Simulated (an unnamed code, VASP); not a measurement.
# Two plane-wave programs on PtS2

The input INCAR:

```
SYSTEM = PtS2
ALGO = Normal
EDIFF = 1E-6
ENCUT = 520
GGA = PS
ISIF = 2
ISMEAR = 0
ISPIN = 2
LASPH = .True.
LCHARG = .True.
LDAU = .True.
LDAUJ = 0 0
LDAUL = 2 -1
LDAUPRINT = 1
LDAUTYPE = 2
LDAUU = 2 0
LELF = .True.
LMAXMIX = 4
LORBIT = 11
LREAL = .False.
LVHAR = .True.
LWAVE = .False.
MAGMOM = 4 -4 0 0 0 0
NBANDS = 35
NELM = 150
PREC = Accurate
SIGMA = 0.05
```

The input KPOINTS:

```
k-points
0
Gamma
  7 7 3
  0 0 0
```

File POSCAR:

```
PtS2
1.0
    3.5431995400      0.0000000000      0.0000000000
   -1.7715997700      3.0685008100      0.0000000000
    0.0000000000      0.0000000000     10.0776001800
Pt S
2 4
Direct
    0.0000000000      0.0000000000      0.0000000000
    0.0000000000      0.0000000000      0.5000000000
    0.3333333333      0.6666666667      0.1250000000
    0.6666666667      0.3333333333      0.3750000000
    0.3333333333      0.6666666667      0.6250000000
    0.6666666667      0.3333333333      0.8750000000
```

Input for the unnamed code:

```yaml
crystal:
  lattice:
    - [3.54319954, 0.0, 0.0]
    - [-1.77159977, 3.06850081, 0.0]
    - [0.0, 0.0, 10.07760018]
  atoms:
    - { symbol: Pt, position: [0.0, 0.0, 0.0], spin: 4.0 }
    - { symbol: S, position: [0.3333333333, 0.6666666667, 0.125] }
    - { symbol: S, position: [0.6666666667, 0.3333333333, 0.375] }
    - { symbol: Pt, position: [0.0, 0.0, 0.5], spin: -4.0 }
    - { symbol: S, position: [0.3333333333, 0.6666666667, 0.625] }
    - { symbol: S, position: [0.6666666667, 0.3333333333, 0.875] }
basis:
  ecutwfc: 420
  ecutrho_ratio: 4
kpoints:
  mp_grid: { grid: [7, 7, 3] }
hamiltonian:
  xc: pbesol
  hubbard:
    sites: [{ site: 0, l: d, u_eff: 2.0 }, { site: 3, l: d, u_eff: 2.0 }]
scf:
  occupations: { method: gaussian, width: 0.05 }
output:
  forces: true
  stress: true
  eigenvalues: true
  populations: true
  hubbard: { sites: [{ site: 0, l: d }, { site: 3, l: d }] }
  write_density: true
  write_potential: true
  elf: true
  volumetric_format: npy
magnetization:
  spin_polarized: true
```

Alike in both runs: task single point; functional PBEsol; k mesh 7 × 7 × 3; occupations gaussian, width 0.05 eV; collinear spin; Hubbard terms Pt d U = 2.0 eV.

|  | VASP | unnamed code |
| --- | --- | --- |
| version | VASP 6.6.1 | unnamed code |
| potentials or method | VASP PAW PBE potentials, release 64 (Pt, S) | scalar-relativistic, plane waves, PAW |
| plane-wave cutoff (eV) | 520 | 420 |
| valence electrons in the cell | 44 | 60 |

|  | VASP | unnamed code | unnamed code less VASP |
| --- | --- | --- | --- |
| gap on the k mesh at the Fermi level (eV) | 0.31 | 0.30 | -0.005 |
| least direct gap on the mesh (eV) | 0.85 | 0.85 | -0.006 |
| pressure (GPa) | -4.3 | -2.6 | +1.69 |
| rms of the force components (eV/Å) | 0.314 | 0.235 | -0.0787 |
| net moment per atom (μB) | 0.00 | 0.00 | 0.000 |

VASP's potentials were made for PBE, not for PBEsol. The programs project onto different local orbitals, so the same U acts differently, and such runs can settle in different states. VASP's potentials hold 44 valence electrons a cell and the unnamed code's 60, so a difference there can come from the potentials and not from the codes. The unnamed code's warnings: given moment on shells, seeded moment not kept.

Neither program's run includes spin-orbit coupling.

Time and hardware:

- unnamed code: 15 s of wall time on 4 threads of an Intel Xeon Platinum 8488C (Sapphire Rapids), started by `dft run input.yaml --threads 4 --pin off --max-ram 6144MiB --backend cpu --events-out ev --progress --plain --runs-dir out`.

Each time is that of a single run on a shared host, so it is rough. A time includes anything else that the run computed. The unnamed code was a development build. These times show the scale of the cost.
